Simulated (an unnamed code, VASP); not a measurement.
**Rb: VASP beside the unnamed code**

File INCAR:

```
SYSTEM = Rb
PREC = Accurate
ENCUT = 600
EDIFF = 1E-7
ISMEAR = 0
SIGMA = 0.1
LREAL = .FALSE.
LASPH = .TRUE.
NELM = 80
ALGO = Fast
ISIF = 3
LWAVE = .FALSE.
LCHARG = .FALSE.
GGA = PE
IBRION = 2
NSW = 100
EDIFFG = -0.05
```

Contents of KPOINTS:

```
regular mesh
0
G
  4 4 2
  0 0 0
```

File POSCAR:

```
Rb
1.0
    5.7400000000      0.0000000000      0.0000000000
    0.0000000000      4.6400000000      0.0000000000
    0.0000000000      0.0000000000     12.3800000000
Rb
4
Direct
    0.0470000000      0.2500000000      0.8930000000
    0.4530000000      0.7500000000      0.3930000000
    0.5470000000      0.2500000000      0.6070000000
    0.9530000000      0.7500000000      0.1070000000
```

Input for the unnamed code:

```yaml
crystal:
  lattice:
    - [5.74, 0.0, 0.0]
    - [0.0, 4.64, 0.0]
    - [0.0, 0.0, 12.38]
  atoms:
    - { symbol: Rb, position: [0.047, 0.25, 0.893] }
    - { symbol: Rb, position: [0.453, 0.75, 0.393] }
    - { symbol: Rb, position: [0.547, 0.25, 0.607] }
    - { symbol: Rb, position: [0.953, 0.75, 0.107] }
basis:
  ecutwfc: 420
kpoints:
  mp_grid: { grid: [4, 4, 2] }
hamiltonian:
  xc: pbe
scf:
  occupations: { method: gaussian, width: 0.1 }
output:
  forces: true
  stress: true
  eigenvalues: true
relax:
  adjacent_minimum: "off"
  f_tol: 0.05
  max_steps: 80
  cell: { stress_tol: 0.5 }
```

Alike in both runs: task relaxation of cell and atoms; functional PBE; k mesh 4 × 4 × 2; occupations gaussian, width 0.1 eV; no spin polarisation.

|  | VASP | unnamed code |
| --- | --- | --- |
| version | VASP 6.6.1 | unnamed code |
| potentials or method | VASP PAW PBE potentials, release 64 (Rb_sv) | scalar-relativistic, plane waves, PAW |
| plane-wave cutoff (eV) | 600 | 420 |
| valence electrons in the cell | 36 | 36 |

|  | VASP | unnamed code | unnamed code less VASP |
| --- | --- | --- | --- |
| gap on the k mesh at the Fermi level, each at its own relaxed structure (eV) | none | none | - |
| relaxed volume (Å³/atom) | 95.57 | 94.74 | -0.834 |
| relaxed length of the cell vector where the two differ most in proportion (Å) | 17.539 | 14.999 | -2.5400 |

A gap of «none» marks a metal or a gap that the smearing closes. One of these differences is far larger than is usual between the two programs; its cause wasn't traced.

Noted on VASP's run: the volume moved by over 15 %.

Time and hardware:

|  | VASP | unnamed code |
| --- | --- | --- |
| wall time | not given | 65 s |
| run on | 1 core | 1 thread |
| processor | Intel Xeon 8259CL | Arm Neoverse V1 |
| launch command | `mpirun -np 1 vasp_std > vasp.out` | `dft run input.yaml --threads 1 --pin off --max-ram 2560MiB --backend cpu --events-out ev --progress --plain --runs-dir out` |

Each run was timed once on a shared host, so it is rough. The unnamed code's time covers its whole relaxation, of 9 steps. The unnamed code was a development build. These times show the scale of the cost.
